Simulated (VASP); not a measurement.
Bi2Te3:

```
Bi Te
1.0
     2.22186    1.28279   10.29944
    -2.22186    1.28279   10.29944
     0.00000   -2.56558   10.29944
Bi Te
2 3
Cartesian
  0.0000 0.0000 18.5390
  0.0000 0.0000 12.3593
  0.0000 0.0000 24.4251
  0.0000 0.0000 6.4732
  0.0000 0.0000 0.0000
```

Base run:

```yaml
Program: VASP 6.6.1
Functional: BLYP
Dispersion: D4
Potentials_or_basis: VASP PAW PBE potentials, release 64 (Bi_d, Te)
Cutoff: 520 eV
k_mesh: 7 × 7 × 7
Occupations: fermi-dirac, width 0.05 eV
Spin: no spin polarisation
```

Its results: band gap on the k mesh 0.33 eV; pressure -0.7 GPa; largest force 0.166 eV/Å.

Q: The run is repeated on the same cell with these changes: functional from BLYP to PBEsol. What comes out?

A: Band gap on the k mesh 0.25 eV; pressure -3.6 GPa; largest force 0.331 eV/Å.

PBEsol binds more tightly than BLYP, so the same cell stands under less pressure.

Caveats: the PAW data sets were made with another functional, which shifts forces and pressure a little; spin-orbit coupling is left out, which moves the levels of the heavy elements; the cell stands under tension (at least some runs).

A k mesh can miss the band edges.

Wall time of the runs with 5 atoms in the input: PBEsol+D4 single point, 12 min; BLYP+D4 single point, 15 min. They ran on one MPI rank of Intel Xeon 6975P-C (Granite Rapids). Launch command: `mpirun -np 1 vasp_std > vasp.out`. This isn't a like-for-like benchmark. The hosts were shared, so the times are rough.
